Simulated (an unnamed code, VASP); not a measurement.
## RbCl in VASP and in the unnamed code

```
Rb Cl
1.0
     0.00000    3.26305    3.26305
     3.26305    0.00000    3.26305
     3.26305    3.26305    0.00000
Rb Cl
1 1
Direct
  0.00000 0.00000 0.00000
  0.50000 0.50000 0.50000
```

Change from the starting cell: volume scaled by 0.99, crystal datasets.

Alike in both runs: task electric field gradients; functional PBEsol; k mesh 7 × 7 × 7; occupations fermi-dirac, width 0.02 eV; no spin polarisation.

|  | VASP | unnamed code |
| --- | --- | --- |
| version | VASP 6.6.1 | unnamed code |
| potentials or method | VASP PAW PBE potentials, release 64 (Rb_sv, Cl), cutoff 400 eV | all-electron PAW with datasets made for the crystal, scalar-relativistic |

|  | VASP | unnamed code | unnamed code less VASP |
| --- | --- | --- | --- |
| gap on the k mesh at the Fermi level (eV) | 4.92 | 4.92 | +0.004 |
| pressure (GPa) | 0.2 | 0.1 | -0.03 |

VASP's potentials were made for PBE, not for PBEsol. The unnamed code ran all-electron here, and VASP with PAW potentials.

How long it took:

- unnamed code: 1.8 s of wall time on 1 thread of an Intel Xeon 6975P-C (Granite Rapids), started by `dft run input.yaml --threads 1 --pin off --max-ram 3072MiB --backend cpu --events-out ev --progress --plain --runs-dir out`.

Each run was timed once on a shared host, so it is rough. A time includes anything else that the run computed. The unnamed code was a development build.
